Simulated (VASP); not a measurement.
# MnB6 (P6/mmm) in VASP: single point with PBE

Aim: the single point of MnB6 with PBE.

Everything below comes from runs of VASP 6.6.1. Logs are shortened: lines on timing, memory, paths and dates and some standing lists are left out, and cuts for length are marked.

### 1 The cell of the first run

It takes space group P6/mmm (No. 191, hexagonal). The conventional cell has a = 3.566 Å, b = 3.566 Å, c = 5.399 Å, α = 90.00°, β = 90.00°, γ = 120.00°. Within 2.8 Å of Mn (site symmetry 6/mmm) lie 12 B at 2.09 Å. B (site symmetry 2mm) has 5 B at 1.78 to 2.18 Å and 2 Mn at 2.09 Å within 2.4 Å.

### 2 Single point, PBE

POSCAR

```
MnB6
1.0
    3.5663366661      0.0000000000      0.0000000000
   -1.7831683330      3.0885381513      0.0000000000
    0.0000000000      0.0000000000      5.3991537001
Mn B
1 6
Direct
    0.0000000000      0.0000000000      0.5000000000
    0.5000000000      0.5000000000      0.2985372164
    0.0000000000      0.5000000000      0.2985372164
    0.5000000000      0.0000000000      0.2985372164
    0.0000000000      0.5000000000      0.7014627836
    0.5000000000      0.0000000000      0.7014627836
    0.5000000000      0.5000000000      0.7014627836
```

INCAR.step1

```
ALGO = Normal ; EDIFF = 1E-7
ENCUT = 520 ; GGA = PE
ISIF = 2 ; ISMEAR = 0
LASPH = T ; LCHARG = T
LMAXMIX = 4 ; LREAL = F
LWAVE = F ; NBANDS = 24
NELM = 100 ; PREC = Accurate
SIGMA = 0.1
```

KPOINTS.step1

```
k-points
0
Gamma
  12 12 6
```

INCAR.step2

```
ALGO = Normal ; EDIFF = 1E-7
ENCUT = 520 ; GGA = PE
ICHARG = 11 ; ISIF = 2
ISMEAR = -5 ; LASPH = T
LCHARG = F ; LMAXMIX = 4
LORBIT = 11 ; LREAL = F
LWAVE = F ; NEDOS = 1001
NELM = 100 ; PREC = Accurate
SIGMA = 0.1
```

KPOINTS.step2

```
k-points
0
Gamma
  18 18 9
```

Potentials or basis: VASP PAW PBE potentials, release 64 (Mn_pv, B).

On the command line:

```bash
$ cat potpaw_PBE.64/Mn_pv/POTCAR potpaw_PBE.64/B/POTCAR > POTCAR
$ cp INCAR.step1 INCAR
$ cp KPOINTS.step1 KPOINTS
$ mpirun -np 1 vasp_std > vasp.out
$ cp INCAR.step2 INCAR
$ cp KPOINTS.step2 KPOINTS
$ mpirun -np 1 vasp_std > vasp.out
```

OUTCAR:

```text
EDIFF = 1E-7
   ENCUT = 520
   GGA = PE
   ICHARG = 11
   ISIF = 2
   ISMEAR = -5
   LASPH = T
   LORBIT = 11
   LREAL = F
   NELM = 100
   PREC = Accurate

 ion  position               nearest neighbor table
   1  0.000  0.000  0.500-   3 2.09   5 2.09   3 2.09   5 2.09   4 2.09   6 2.09   4 2.09   6 2.09
                             2 2.09   7 2.09   2 2.09   7 2.09
   2  0.500  0.500  0.299-   4 1.78   4 1.78   3 1.78   3 1.78   1 2.09   1 2.09
   3  0.000  0.500  0.299-   2 1.78   2 1.78   4 1.78   4 1.78   1 2.09   1 2.09
   4  0.500  0.000  0.299-   2 1.78   2 1.78   3 1.78   3 1.78   1 2.09   1 2.09
   5  0.000  0.500  0.701-   7 1.78   7 1.78   6 1.78   6 1.78   1 2.09   1 2.09
   6  0.500  0.000  0.701-   7 1.78   7 1.78   5 1.78   5 1.78   1 2.09   1 2.09
   7  0.500  0.500  0.701-   6 1.78   6 1.78   5 1.78   5 1.78   1 2.09   1 2.09

  LATTYP: Found a hexagonal cell.
 ALAT       =     3.5663366661
 C/A-ratio  =     1.5139214846

  Lattice vectors:

 A1 = (   3.5663366661,   0.0000000000,   0.0000000000)
 A2 = (  -1.7831683330,   3.0885381513,   0.0000000000)
 A3 = (   0.0000000000,   0.0000000000,   5.3991537001)

Analysis of symmetry for initial positions (statically):
=====================================================================
 Subroutine PRICEL returns:
 Original cell was already a primitive cell.

 Routine SETGRP: Setting up the symmetry group for a
 hexagonal supercell.

 Subroutine GETGRP returns: Found 24 space group operations
 (whereof 24 operations were pure point group operations)
 out of a pool of 24 trial point group operations.

The static configuration has the point symmetry D_6h.

Analysis of symmetry for dynamics (positions and initial velocities):
=====================================================================
 Subroutine PRICEL returns:
 Original cell was already a primitive cell.

 Routine SETGRP: Setting up the symmetry group for a
 hexagonal supercell.

 Subroutine GETGRP returns: Found 24 space group operations
 (whereof 24 operations were pure point group operations)
 out of a pool of 24 trial point group operations.

The dynamic configuration has the point symmetry D_6h.

 Subroutine INISYM returns: Found 24 space group operations
 (whereof 24 operations are pure point group operations),
 and found     1 'primitive' translations

----------------------------------------------------------------------------------------

                                     Primitive cell

  volume of cell :      59.4704

  direct lattice vectors                    reciprocal lattice vectors
     3.566336666  0.000000000  0.000000000     0.280399775  0.161888886  0.000000000
    -1.783168333  3.088538151  0.000000000     0.000000000  0.323777772  0.000000000
     0.000000000  0.000000000  5.399153700     0.000000000  0.000000000  0.185214212

  length of vectors
     3.566336666  3.566336666  5.399153700     0.323777772  0.323777772  0.185214212

  position of ions in fractional coordinates (direct lattice)
     0.000000000  0.000000000  0.500000000
     0.500000000  0.500000000  0.298537216
     0.000000000  0.500000000  0.298537216
     0.500000000  0.000000000  0.298537216
     0.000000000  0.500000000  0.701462784
     0.500000000  0.000000000  0.701462784
     0.500000000  0.500000000  0.701462784

  ion indices of the primitive-cell ions
   primitive index   ion index
                 1           1
                 2           2
                 3           3
                 4           4
                 5           5
                 6           6
                 7           7

----------------------------------------------------------------------------------------

 KPOINTS: k-points

Automatic generation of k-mesh.
 Grid dimensions read from file:
 generate k-points for:   18   18    9

 Generating k-lattice:

  Cartesian coordinates                     Fractional coordinates (reciprocal lattice)
     0.015577765  0.008993827  0.000000000     0.055555556  0.000000000  0.000000000
     0.000000000  0.017987654  0.000000000     0.000000000  0.055555556  0.000000000
     0.000000000  0.000000000  0.020579357     0.000000000  0.000000000  0.111111111

  Length of vectors
     0.017987654  0.017987654  0.020579357

  Shift w.r.t. Gamma in fractional coordinates (k-lattice)
     0.000000000  0.000000000  0.000000000

 TETIRR: Found   2805 inequivalent tetrahedra from    17496

 Subroutine IBZKPT returns following result:
 ===========================================

 Found    185 irreducible k-points:

 Following reciprocal coordinates:
            Coordinates               Weight
  0.000000  0.000000  0.000000      1.000000
  0.055556 -0.000000  0.000000      6.000000
  0.111111 -0.000000  0.000000      6.000000
  0.166667 -0.000000  0.000000      6.000000
  0.222222 -0.000000  0.000000      6.000000
  0.277778  0.000000  0.000000      6.000000
[... 16 lines left out ...]
  0.333333  0.111111  0.000000     12.000000
  0.388889  0.111111  0.000000     12.000000
 [... further k-points ...]
   k-points           NKPTS =    185   k-points in BZ     NKDIM =    185   number of bands    NBANDS=     19
   number of dos      NEDOS =   1001   number of ions     NIONS =      7
   total plane-waves  NPLWV =  31360
   dimension x,y,z NGX =    28 NGY =   28 NGZ =   40
   dimension x,y,z NGXF=    56 NGYF=   56 NGZF=   80
   ions per type =               1   6
   NGX,Y,Z   is equivalent  to a cutoff of  13.05, 13.05, 12.32 a.u.
   NGXF,Y,Z  is equivalent  to a cutoff of  26.10, 26.10, 24.63 a.u.
 SYSTEM =  unknown system
   PREC   = accura    normal or accurate (medium, high low for compatibility)
   ISTART =      0    job   : 0-new  1-cont  2-samecut
   ICHARG =     11    charge: 1-file 2-atom 10-const
   ISPIN  =      1    spin polarized calculation?
   LNONCOLLINEAR =      F non collinear calculations
   LSORBIT =      F    spin-orbit coupling
   LASPH  =      T    aspherical Exc in radial PAW
   ENCUT  =  520.0 eV  38.22 Ry    6.18 a.u.   6.63  6.63 10.04*2*pi/ulx,y,z
   NELM   =    100;   NELMIN=  2; NELMDL=  0     # of ELM steps
   EDIFF  = 0.1E-06   stopping-criterion for ELM
   LREAL  =      F    real-space projection
   EDIFFG = 0.1E-05   stopping-criterion for IOM
   NSW    =      0    number of steps for IOM
   IBRION =     -1    ionic relax: 0-MD 1-quasi-New 2-CG
   NFREE  =      0    steps in history (QN), initial steepest desc. (CG)
   ISIF   =      2    stress and relaxation
   ISYM   =      2    0-nonsym 1-usesym 2-fastsym
   POTIM  = 0.5000    time-step for ionic-motion
   TEBEG  =    0.0;   TEEND  =   0.0 temperature during run
   PSTRESS=    0.0 pullay stress
   NELECT =      31.0000    total number of electrons
   NUPDOWN=      -1.0000    fix difference up-down
   EMIN   =  10.00;   EMAX   =-10.00  energy-range for DOS
   EFERMI =   0.00;   METHOD = LEGACY
   ISMEAR =    -5;   SIGMA  =   0.10  broadening in eV -4-tet -1-fermi 0-gaus
   EFERMI_NEDOS =   21; number of points for ismear=-14 and -15
   IALGO  =     38    algorithm
   IMIX   =      4    mixing-type and parameters
     AMIX     =   0.40;   BMIX     =  1.00
     AMIX_MAG =   1.60;   BMIX_MAG =  1.00
  volume/ion in A,a.u.               =       8.50        57.33
  Fermi-wavevector in a.u.,A,eV,Ry     =   1.317534  2.489778 23.618286  1.735895
  Thomas-Fermi vector in A             =   2.447568
   LORBIT       =     11    0 simple, 1 ext, 2 COOP (PROOUT), +10 PAW based schemes
   GGA     = PE    functional components
   LHFCALC =     F    Hartree Fock is set to
   AEXX    =    0.0000 exact exchange contribution
   IVDW    =     0    specifies the selected vdW correction
   LEPSILON=     F    determine dielectric tensor
   LRPA    =     F    only Hartree local field effects (RPA)
 non-spin polarized calculation
 Fermi weights with tetrahedron method with Bloechl corrections
  energy-cutoff  :      520.00
  volume of cell :       59.47
 maximum number of plane-waves:      1628
 NGX is ok and might be reduce to    28

 number of electron      31.0000024 magnetization

 Free energy of the ion-electron system (eV)
  ---------------------------------------------------
  ext. energy  EPLUGINS =         0.00000000
  ---------------------------------------------------
  free energy    TOTEN  =       -48.66628469 eV

  energy without entropy =      -48.66628469  energy(sigma->0) =      -48.66628469

 E-fermi :   6.1983     XC(G=0): -11.3885

 val. band max:        6.1995892462   @ k =   0.0556   0.0556   0.0000
 cond. band min:       6.2133997350   @ k =   0.1111  -0.0000   0.0000
 fundamental gap:      0.0138104888
 Fermi energy:         6.1982621114

 k-point     1 :       0.0000    0.0000    0.0000
  band No.  band energies     occupation
      1     -41.6244      2.00000
      2     -41.6244      2.00000
      3     -41.5881      2.00000
      4      -8.8063      2.00000
      5      -4.8539      2.00000
      6      -1.3047      2.00000
[... 11 lines left out ...]
     18      10.2313      0.00000
     19      10.4126      0.00000

 k-point     2 :       0.0556   -0.0000    0.0000
  band No.  band energies     occupation
      1     -41.6250      2.00000
      2     -41.6246      2.00000
      3     -41.5880      2.00000
      4      -8.7667      2.00000
      5      -4.8306      2.00000
      6      -1.4551      2.00000
[... 476 lines left out ...]
 k-point    24 :       0.3889    0.1111    0.0000
  band No.  band energies     occupation
      1     -41.6406      2.00000
      2     -41.6297      2.00000
      3     -41.5876      2.00000
      4      -6.4632      2.00000
      5      -5.1372      2.00000
      6      -3.5371      2.00000
[... 11 lines left out ...]
     18       8.8531      0.00000
     19       9.5310      0.00000

 [... further k-points ...]
[... 5 lines left out ...]
  --------------------------------------------------------------------------------------
  -------------------------------------------------------------------------------------
  Total        0.0232369      0.0232369     -0.0100217      0.0000000      0.0000000      0.0000000
  in kB        0.6260183      0.6260183     -0.2699916      0.0000000      0.0000000      0.0000000
  external PRESSURE =       0.3273483 kB  Pullay stress =       0.0000000 kB

 VOLUME and BASIS-vectors are now :
 -----------------------------------------------------------------------------
  energy-cutoff  :      520.00
  volume of cell :       59.47
      direct lattice vectors                 reciprocal lattice vectors
     3.566336666  0.000000000  0.000000000     0.280399775  0.161888886  0.000000000
    -1.783168333  3.088538151  0.000000000     0.000000000  0.323777772  0.000000000
     0.000000000  0.000000000  5.399153700     0.000000000  0.000000000  0.185214212

 POSITION                                       TOTAL-FORCE (eV/Angst)
 -----------------------------------------------------------------------------------
      0.00000      0.00000      2.69958         0.000000      0.000000      0.000000
      0.89158      1.54427      1.61185         0.000000     -0.000000     -0.010714
     -0.89158      1.54427      1.61185        -0.000000     -0.000000     -0.010714
      1.78317      0.00000      1.61185         0.000000     -0.000000     -0.010714
     -0.89158      1.54427      3.78731         0.000000      0.000000      0.010714
      1.78317      0.00000      3.78731         0.000000     -0.000000      0.010714
      0.89158      1.54427      3.78731        -0.000000      0.000000      0.010714
 -----------------------------------------------------------------------------------
    total drift:                               -0.000000     -0.000000     -0.000000

  FREE ENERGIE OF THE ION-ELECTRON SYSTEM (eV)
  ---------------------------------------------------
  free  energy   TOTEN  =       -48.6662846860 eV

  energy  without entropy=      -48.6662846860  energy(sigma->0) =      -48.66628469

 total charge

# of ion       s       p       d       tot
------------------------------------------
    1        0.413   6.628   5.540  12.581
    2        0.678   1.244   0.000   1.922
    3        0.678   1.244   0.000   1.922
    4        0.678   1.244   0.000   1.922
    5        0.678   1.244   0.000   1.922
    6        0.678   1.244   0.000   1.922
    7        0.678   1.244   0.000   1.922
--------------------------------------------------
tot          4.482  14.094   5.540  24.116
```

It took 2.4 min on 1 thread of AMD EPYC 9R45 (Zen 5), shared host; peak memory 0.28 GiB.

Results:

```
Valence electrons inside the program's atomic spheres : Mn 12.58; B 1.92
```

Caveat: this functional lacks dispersion, which binds the layers, so the pressure and a relaxed spacing across them are unreliable; the run has no spin polarisation; tetrahedron occupations give inexact forces and stress in metals. Spin polarisation is off, so any magnetic state and its effect on volume and gap are missing.
